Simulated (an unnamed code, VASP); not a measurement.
**One calculation of V, two programs**

```
CELL_PARAMETERS angstrom
3.02400 0.00000 0.00000
0.00000 3.02400 0.00000
0.00000 0.00000 3.02400
ATOMIC_POSITIONS crystal
V 0.00000 0.00000 0.00000
V 0.50000 0.50000 0.50000
```

Alike in both runs: task single point; functional PBE; k mesh 10 × 10 × 10; occupations fermi-dirac, width 0.1 eV; collinear spin; Hubbard terms V d U = 4.3 eV.

```csv
,VASP,unnamed code
version,VASP 6.6.1,unnamed code
potentials or method,"VASP PAW PBE potentials, release 64 (V_sv)","PAW, plane waves, scalar-relativistic"
plane-wave cutoff (eV),500,420
valence electrons in the cell,26,26
```

|  | VASP | unnamed code | unnamed code less VASP |
| --- | --- | --- | --- |
| pressure (GPa) | 18.6 | 33.3 | +14.69 |
| net moment per atom (μB) | 1.16 | 1.89 | +0.737 |
| size of the moment on the site where the two differ most (μB) | 1.06 | 1.62 | +0.561 |

The net moments are unlike, so the other rows may belong to different states. Site moments also hang on the region over which each program counts them. The programs project onto different local orbitals, so the same U acts differently, and such runs can settle in different states. The unnamed code's warnings: filled band counts differ across k points, no starting moments.
